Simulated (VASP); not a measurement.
# Os (P6_3/mmc) in VASP: single point with PBEsol

Aim: the single point of Os with PBEsol.

Everything below comes from runs of VASP 6.6.1. Logs are shortened: lines on timing, memory, paths and dates and some standing lists are left out, and cuts for length are marked.

### 1 The cell of the first run

The structure is hexagonal, space group P6_3/mmc (No. 194). The conventional cell has a = 2.669 Å, b = 2.669 Å, c = 4.233 Å, α = 90.00°, β = 90.00°, γ = 120.00°. Within 3.5 Å of Os (site symmetry -6m2) lie 12 Os at 2.62 to 2.67 Å.

### 2 Single point, PBEsol (13.06 Å³/atom)

INCAR

```
PREC = Accurate
ENCUT = 560
EDIFF = 1E-6
ISMEAR = 0
SIGMA = 0.1
LREAL = F
LASPH = T
NELM = 120
ALGO = Normal
ISIF = 2
LWAVE = F
LCHARG = F
GGA = PS
NBANDS = 23
GGA_COMPAT = F
```

KPOINTS

```
regular mesh
0
Gamma
  18 18 10
```

POSCAR

```
Os
1.0
    2.6689646700      0.0000000000      0.0000000000
   -1.3344823350      2.3113912060      0.0000000000
    0.0000000000      0.0000000000      4.2333531203
Os
2
Direct
    0.3333333333      0.6666666667      0.2500000000
    0.6666666667      0.3333333333      0.7500000000
```

Potentials or basis: VASP PAW PBE potentials, release 64 (Os_sv_GW).

The run is started by

```
$ cat potpaw_PBE.64/Os_sv_GW/POTCAR > POTCAR
$ mpirun -np 1 vasp_std > vasp.out
```

OUTCAR:

```text
PREC = Accurate
   ENCUT = 560
   EDIFF = 1E-6
   ISMEAR = 0
   LREAL = F
   LASPH = T
   NELM = 120
   ISIF = 2
   GGA = PS

 ion  position               nearest neighbor table
   1  0.333  0.667  0.250-   2 2.62   2 2.62   2 2.62   2 2.62   2 2.62   2 2.62
   2  0.667  0.333  0.750-   1 2.62   1 2.62   1 2.62   1 2.62   1 2.62   1 2.62

  LATTYP: Found a hexagonal cell.
 ALAT       =     2.6689646700
 C/A-ratio  =     1.5861405615

  Lattice vectors:

 A1 = (   2.6689646700,   0.0000000000,   0.0000000000)
 A2 = (  -1.3344823350,   2.3113912060,   0.0000000000)
 A3 = (   0.0000000000,   0.0000000000,   4.2333531203)

Analysis of symmetry for initial positions (statically):
=====================================================================
 Subroutine PRICEL returns:
 Original cell was already a primitive cell.

 Routine SETGRP: Setting up the symmetry group for a
 hexagonal supercell.

 Subroutine GETGRP returns: Found 24 space group operations
 (whereof 12 operations were pure point group operations)
 out of a pool of 24 trial point group operations.

The static configuration has the point symmetry D_3d.
 The point group associated with its full space group is D_6h.

Analysis of symmetry for dynamics (positions and initial velocities):
=====================================================================
 Subroutine PRICEL returns:
 Original cell was already a primitive cell.

 Routine SETGRP: Setting up the symmetry group for a
 hexagonal supercell.

 Subroutine GETGRP returns: Found 24 space group operations
 (whereof 12 operations were pure point group operations)
 out of a pool of 24 trial point group operations.

The dynamic configuration has the point symmetry D_3d.
 The point group associated with its full space group is D_6h.

 Subroutine INISYM returns: Found 24 space group operations
 (whereof 12 operations are pure point group operations),
 and found     1 'primitive' translations

----------------------------------------------------------------------------------------

                                     Primitive cell

  volume of cell :      26.1156

  direct lattice vectors                    reciprocal lattice vectors
[... 80 lines left out ...]
   ICHARG =      2    charge: 1-file 2-atom 10-const
   ISPIN  =      1    spin polarized calculation?
   LNONCOLLINEAR =      F non collinear calculations
   LSORBIT =      F    spin-orbit coupling
   LASPH  =      T    aspherical Exc in radial PAW
   ENCUT  =  560.0 eV  41.16 Ry    6.42 a.u.   5.15  5.15  8.17*2*pi/ulx,y,z
   NELM   =    120;   NELMIN=  2; NELMDL= -5     # of ELM steps
   EDIFF  = 0.1E-05   stopping-criterion for ELM
   LREAL  =      F    real-space projection
   EDIFFG = 0.1E-04   stopping-criterion for IOM
   NSW    =      0    number of steps for IOM
   IBRION =     -1    ionic relax: 0-MD 1-quasi-New 2-CG
   NFREE  =      0    steps in history (QN), initial steepest desc. (CG)
   ISIF   =      2    stress and relaxation
   ISYM   =      2    0-nonsym 1-usesym 2-fastsym
   POTIM  = 0.5000    time-step for ionic-motion
   TEBEG  =    0.0;   TEEND  =   0.0 temperature during run
   PSTRESS=    0.0 pullay stress
   NELECT =      32.0000    total number of electrons
   NUPDOWN=      -1.0000    fix difference up-down
   EMIN   =  10.00;   EMAX   =-10.00  energy-range for DOS
   EFERMI =   0.00;   METHOD = LEGACY
   ISMEAR =     0;   SIGMA  =   0.10  broadening in eV -4-tet -1-fermi 0-gaus
   EFERMI_NEDOS =   21; number of points for ismear=-14 and -15
   IALGO  =     38    algorithm
   IMIX   =      4    mixing-type and parameters
     AMIX     =   0.40;   BMIX     =  1.00
     AMIX_MAG =   1.60;   BMIX_MAG =  1.00
  volume/ion in A,a.u.               =      13.06        88.12
  Fermi-wavevector in a.u.,A,eV,Ry     =   1.751827  3.310473 41.754893  3.068898
  Thomas-Fermi vector in A             =   2.822276
   LORBIT       =      0    0 simple, 1 ext, 2 COOP (PROOUT), +10 PAW based schemes
   GGA     = PS    functional components
   LHFCALC =     F    Hartree Fock is set to
   AEXX    =    0.0000 exact exchange contribution
   IVDW    =     0    specifies the selected vdW correction
   LEPSILON=     F    determine dielectric tensor
   LRPA    =     F    only Hartree local field effects (RPA)
 non-spin polarized calculation
 Gauss-broadening in eV      SIGMA  =   0.10
  energy-cutoff  :      560.00
  volume of cell :       26.12
 maximum number of plane-waves:       808
 NGX is ok and might be reduce to    24

 number of electron      32.0000001 magnetization

 Free energy of the ion-electron system (eV)
  ---------------------------------------------------
  ext. energy  EPLUGINS =         0.00000000
  ---------------------------------------------------
  free energy    TOTEN  =       -26.58772405 eV

  energy without entropy =      -26.58092066  energy(sigma->0) =      -26.58432236

 E-fermi :  14.9518     XC(G=0): -15.1855

 val. band max:       14.9449178844   @ k =   0.2222   0.0556   0.3000
 cond. band min:      14.9660501645   @ k =   0.0000   0.0000   0.0000
 fundamental gap:      0.0211322801
 Fermi energy:        14.9518042523

 k-point     1 :       0.0000    0.0000    0.0000
  band No.  band energies     occupation
      1     -71.8363      2.00000
      2     -71.6808      2.00000
      3     -31.9545      2.00000
      4     -30.7715      2.00000
      5     -30.7715      2.00000
      6     -30.5549      2.00000
[... 613 lines left out ...]
     22      25.7596      0.00000
     23      27.9444      0.00000

 [... further k-points ...]

------------------------ aborting loop because EDIFF is reached ----------------------------------------

  FORCE on cell =-STRESS in cart. coord.  units (eV):
  Direction    XX          YY          ZZ          XY          YZ          ZX
  --------------------------------------------------------------------------------------
  -------------------------------------------------------------------------------------
  Total        4.8174501      4.8174501      4.8234059      0.0000000     -0.0000000      0.0000000
  in kB      295.5473231    295.5473231    295.9127066      0.0000000     -0.0000000      0.0000000
  external PRESSURE =     295.6691176 kB  Pullay stress =       0.0000000 kB

 VOLUME and BASIS-vectors are now :
 -----------------------------------------------------------------------------
  energy-cutoff  :      560.00
  volume of cell :       26.12
      direct lattice vectors                 reciprocal lattice vectors
     2.668964670  0.000000000  0.000000000     0.374677122  0.216319937  0.000000000
    -1.334482335  2.311391206  0.000000000     0.000000000  0.432639874  0.000000000
     0.000000000  0.000000000  4.233353120     0.000000000  0.000000000  0.236219368

 POSITION                                       TOTAL-FORCE (eV/Angst)
 -----------------------------------------------------------------------------------
     -0.00000      1.54093      1.05834         0.000000      0.000000      0.000000
      1.33448      0.77046      3.17501        -0.000000     -0.000000      0.000000
 -----------------------------------------------------------------------------------
    total drift:                               -0.000000      0.000000     -0.000000

  FREE ENERGIE OF THE ION-ELECTRON SYSTEM (eV)
  ---------------------------------------------------
  free  energy   TOTEN  =       -26.5877240508 eV

  energy  without entropy=      -26.5809206642  energy(sigma->0) =      -26.58432236
```

OSZICAR:

```text
N       E                     dE             d eps       ncg     rms          rms(c)
DAV:   1     0.324773153382E+03    0.32477E+03   -0.23702E+04 10444   0.159E+03
DAV:   2    -0.185402197345E+02   -0.34331E+03   -0.32816E+03 12316   0.488E+02
DAV:   3    -0.287610445616E+02   -0.10221E+02   -0.10152E+02 12452   0.813E+01
DAV:   4    -0.287966196688E+02   -0.35575E-01   -0.35568E-01 11165   0.536E+00
DAV:   5    -0.287967309016E+02   -0.11123E-03   -0.11123E-03 12616   0.274E-01    0.120E+02
DAV:   6    -0.268852577017E+02    0.19115E+01   -0.28126E+00 11577   0.129E+01    0.637E+01
DAV:   7    -0.266196900831E+02    0.26557E+00   -0.14301E+00 12369   0.866E+00    0.125E+01
DAV:   8    -0.265887994491E+02    0.30891E-01   -0.12488E-01 11220   0.328E+00    0.230E+00
DAV:   9    -0.265878912076E+02    0.90824E-03   -0.24779E-03 12488   0.398E-01    0.584E-01
DAV:  10    -0.265877215429E+02    0.16966E-03   -0.27872E-04 10870   0.189E-01    0.360E-01
DAV:  11    -0.265877240503E+02   -0.25075E-05   -0.22195E-06 10351   0.158E-02    0.500E-03
DAV:  12    -0.265877240508E+02   -0.49840E-09   -0.91704E-08  6450   0.262E-03
   1 F= -.26587724E+02 E0= -.26584322E+02  d E =-.680339E-02
```

Run time: 42 s. Hardware: 1 thread of Intel Xeon 6975P-C (Granite Rapids), shared host; peak memory 0.26 GiB.

Results:

```
Free energy            : -26.5877 eV
Pressure               : 29.6 GPa
Band gap on the k mesh : zero (bands 16 and 17 overlap by 4.45 eV)
```

Levels at points of the mesh, in eV from the Fermi level:
```tsv
k point	band 14	band 15	band 16	band 17	band 18	band 19
(0.00, 0.00, 0.00)	-2.45	-2.45	-1.67	-1.67	0.01	1.88
(0.50, 0.00, 0.00)	-2.82	-2.06	2.37	2.99	3.08	4.95
(0.00, 0.00, 0.50)	-3.57	-3.57	-3.57	1.04	1.04	1.04
(0.50, 0.00, 0.50)	-1.32	-0.15	-0.15	2.74	2.74	3.67
```

Caveat: the cell stands under pressure; the PAW data sets were made with another functional, which shifts forces and pressure a little; spin-orbit coupling is left out, which moves the levels of the heavy elements.

The gap in the log of VASP goes by the Fermi energy; the results here count the filled bands.